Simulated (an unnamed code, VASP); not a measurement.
**Two plane-wave programs on BaZrO3**

Contents of POSCAR:

```
BaZrO3
1.0
    4.5425588969      0.0000000000      0.0000000000
    0.0000000000      4.5425588969      0.0000000000
    0.0000000000      0.0000000000      3.5431959395
Ba Zr O
1 1 3
Direct
    0.5000000000      0.5000000000      0.5000000000
    0.0000000000      0.0000000000      0.0000000000
    0.5000000000      0.0000000000      0.0000000000
    0.0000000000      0.5000000000      0.0000000000
    0.0000000000      0.0000000000      0.5000000000
```

File INCAR.step1:

```
PREC = Accurate
ENCUT = 520
ISMEAR = 0
SIGMA = 0.05
LREAL = False
LASPH = True
NELM = 100
NBANDS = 28
GGA = PE
ALGO = Normal
EDIFF = 1E-4
LWAVE = True
LCHARG = False
```

INCAR.step2

```
PREC = Accurate
ENCUT = 520
EDIFF = 1E-6
ISMEAR = 0
SIGMA = 0.05
LREAL = False
LASPH = True
NELM = 100
ALGO = Normal
ISIF = 2
LWAVE = False
LCHARG = False
METAGGA = R2SCAN
LMIXTAU = True
NBANDS = 28
ISTART = 1
```

Contents of KPOINTS:

```
Automatic mesh
0
Gamma
  6 6 6
```

Input for the unnamed code:

```yaml
crystal:
  lattice:
    - [4.5425588969, 0.0, 0.0]
    - [0.0, 4.5425588969, 0.0]
    - [0.0, 0.0, 3.5431959395]
  atoms:
    - { symbol: Ba, position: [0.5, 0.5, 0.5] }
    - { symbol: Zr, position: [0.0, 0.0, 0.0] }
    - { symbol: O, position: [0.5, 0.0, 0.0] }
    - { symbol: O, position: [0.0, 0.5, 0.0] }
    - { symbol: O, position: [0.0, 0.0, 0.5] }
basis:
  ecutwfc: 500
kpoints:
  mp_grid: { grid: [6, 6, 6] }
hamiltonian:
  xc: r2scan
scf:
  occupations: { method: gaussian, width: 0.05 }
output:
  forces: true
  stress: true
  eigenvalues: true
```

Alike in both runs: task single point; functional r2SCAN; k mesh 6 × 6 × 6; occupations gaussian, width 0.05 eV; no spin polarisation.

|  | VASP | unnamed code |
| --- | --- | --- |
| version | VASP 6.6.1 | unnamed code |
| potentials or method | VASP PAW PBE potentials, release 64 (Ba_sv, Zr_sv, O) | scalar-relativistic, plane waves, PAW |
| plane-wave cutoff (eV) | 520 | 500 |
| valence electrons in the cell | 40 | 40 |

The unnamed code gave:

```
gap on the k mesh at the Fermi level (eV)                     : 2.03
least direct gap on the mesh (eV)                             : 2.03
pressure (GPa)                                                : 21.0
traceless stress, the component that is largest in VASP (GPa) : 66.21
```

Question: What did VASP give for the same quantities?

Answer: gap on the k mesh at the Fermi level (eV): 1.96; least direct gap on the mesh (eV): 1.96; pressure (GPa): 22.5; traceless stress, the component that is largest in VASP (GPa): 67.53.

VASP's potentials were made for PBE, not for r2SCAN.

Spin-orbit coupling is off throughout.

How long it took:

|  | unnamed code | VASP |
| --- | --- | --- |
| wall time | 11 s | not given |
| run on | 1 thread | 1 core |
| processor | virtual AMD Turin (Zen 5) | Intel Xeon Platinum 8488C (Sapphire Rapids) |
| launch command | `dft run input.yaml --threads 1 --pin off --max-ram 2560MiB --backend cpu --events-out ev --progress --plain --runs-dir out` | `mpirun -np 1 vasp_std > vasp.out` |

Each run was timed once on a shared host, so it is rough. A run may also have computed things that aren't shown. The unnamed code was a development build. These times show the scale of the cost.
